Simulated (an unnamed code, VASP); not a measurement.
**One calculation of Ag, two programs**

```
Ag
1.0
     4.69150    0.73642    2.02740
    -1.63101    0.97969    2.07480
     0.05496   -1.72002    2.01020
Ag
2
Direct
  0.99818 0.89614 0.06450
  0.48602 0.53605 0.99979
```

Alike in both runs: functional r2SCAN; k mesh 4 × 7 × 7; no spin polarisation.

The unnamed code relaxed the structure, and its values are those at the end. VASP's run is a single point on that final structure, the one shown.

```csv
,VASP,unnamed code
version,VASP 6.6.1,unnamed code
potentials or method,"VASP PAW PBE potentials, release 64 (Ag)",PAW plane waves
plane-wave cutoff (eV),520,500
occupations,"fermi-dirac, width 0.1 eV",fermi-dirac
valence electrons in the cell,22,38
```

VASP gave:

| Property | Result |
| --- | --- |
| pressure (GPa) | 7.7 |
| rms of the force components (eV/Å) | 0.004 |

Q: Estimate the unnamed code's values.

A: Pressure (GPa): 7.4; rms of the force components (eV/Å): 0.004.

VASP's potentials were made for PBE, not for r2SCAN. VASP's potentials hold 22 valence electrons a cell and the unnamed code's 38, so a difference there can come from the potentials and not from the codes. The unnamed code's warnings: stress scf threshold loose.

The k mesh is coarse, so the values compare programs but aren't converged.

How long it took:

|  | unnamed code | VASP |
| --- | --- | --- |
| wall time | 35 s | not given |
| run on | 2 threads | 1 core |
| processor | AMD EPYC 7R13 (Zen 3) | Intel Xeon Platinum 8259CL (Skylake/Cascade Lake) |
| launch command | `dft run input.yaml --threads 2 --pin off --max-ram 3584MiB --backend cpu --events-out ev --progress --plain --runs-dir out` | `mpirun -np 1 vasp_std > vasp.out` |

Each run was timed once on a host shared with other jobs, which can slow it. The unnamed code's time covers its whole relaxation, of 6 steps. The unnamed code was a development build. These times show the scale of the cost.
